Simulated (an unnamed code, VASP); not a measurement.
InAs3 in VASP and in the unnamed code

```
CELL_PARAMETERS angstrom
-2.26021 2.26021 4.10461
2.26021 -2.26021 4.10461
2.26021 2.26021 -4.10461
ATOMIC_POSITIONS crystal
In 0.00000 0.00000 0.00000
As 0.50000 0.50000 0.00000
As 0.75000 0.25000 0.50000
As 0.25000 0.75000 0.50000
```

Change from the starting cell: species swapped into the TlPd3 type (I4/mmm, No. 139).

Alike in both runs: task relaxation of cell and atoms; functional PBE; k mesh 14 × 14 × 14; occupations gaussian, width 0.1 eV; no spin polarisation.

|  | VASP | unnamed code |
| --- | --- | --- |
| version | VASP 6.6.1 | unnamed code |
| potentials or method | VASP PAW PBE potentials, release 64 (In_d, As) | scalar-relativistic, plane waves, PAW |
| plane-wave cutoff (eV) | 600 | 420 |
| valence electrons in the cell | 28 | 58 |

```tsv
	VASP	unnamed code	unnamed code less VASP
gap on the k mesh at the Fermi level, each at its own relaxed structure (eV)	none	none	-
relaxed volume (Å³/atom)	20.85	20.84	-0.015
relaxed length of the cell vector where the two differ most in proportion (Å)	4.934	4.923	-0.0105
```

A gap of «none» marks a metal or a gap that the smearing closes. VASP's potentials hold 28 valence electrons a cell and the unnamed code's 58, so a difference there can come from the potentials and not from the codes.

Noted on VASP's run: too few bands were computed for a metal, which touches its energy and stress.

How long it took:

|  | VASP | unnamed code |
| --- | --- | --- |
| wall time | not given | 11 min |
| run on | 1 core | 1 thread |
| processor | Intel Xeon 6975P-C (Granite Rapids) | Intel Xeon at 2.7 GHz |
| launch command | `mpirun -np 1 vasp_std > vasp.out` | `dft run input.yaml --threads 1 --pin off --max-ram 2560MiB --backend cpu --events-out ev --progress --plain --runs-dir out` |

Each run was timed once on a host shared with other jobs, which can slow it. The unnamed code's time covers its whole relaxation, of 11 steps. The unnamed code was a development build.
